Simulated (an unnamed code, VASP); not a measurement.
## Two plane-wave programs on FeBiO3

```
Bi Fe O
1.0
     2.78377    1.60721    4.61797
    -2.78377    1.60721    4.61797
     0.00000   -3.21443    4.61797
Bi Fe O
2 2 6
Direct
  0.00000 0.00000 0.00000
  0.50000 0.50000 0.50000
  0.22084 0.22084 0.22084
  0.72084 0.72084 0.72084
  0.40019 0.52289 0.93529
  0.93529 0.40019 0.52289
  0.52289 0.93529 0.40019
  0.43529 0.02289 0.90019
  0.02289 0.90019 0.43529
  0.90019 0.43529 0.02289
```

Alike in both runs: task single point; functional r2SCAN; k mesh 7 × 7 × 7; no spin polarisation.

|  | VASP | unnamed code |
| --- | --- | --- |
| version | VASP 6.6.1 | unnamed code |
| potentials or method | VASP PAW PBE potentials, release 64 (Bi_d, Fe, O), cutoff 660 eV | PAW plane waves |
| occupations | fermi-dirac, width 0.1 eV | fermi-dirac |
| valence electrons in the cell | 82 | 98 |

VASP gave:

| Item | Value |
| --- | --- |
| pressure (GPa) | -12.1 |
| traceless stress, the component that is largest in VASP (GPa) | 0.42 |
| rms of the force components (eV/Å) | 0.230 |

Q: What did the unnamed code give for the same quantities?

A: Pressure (GPa): -12.7; traceless stress, the component that is largest in VASP (GPa): 0.27; rms of the force components (eV/Å): 0.237.

VASP's potentials were made for PBE, not for r2SCAN. Atom by atom the forces differ by 0.031 eV/Å (rms over components). VASP's potentials hold 82 valence electrons a cell and the unnamed code's 98, so a difference there can come from the potentials and not from the codes. The unnamed code's warnings: structure snapped to symmetry.

Spin-orbit coupling is off throughout.
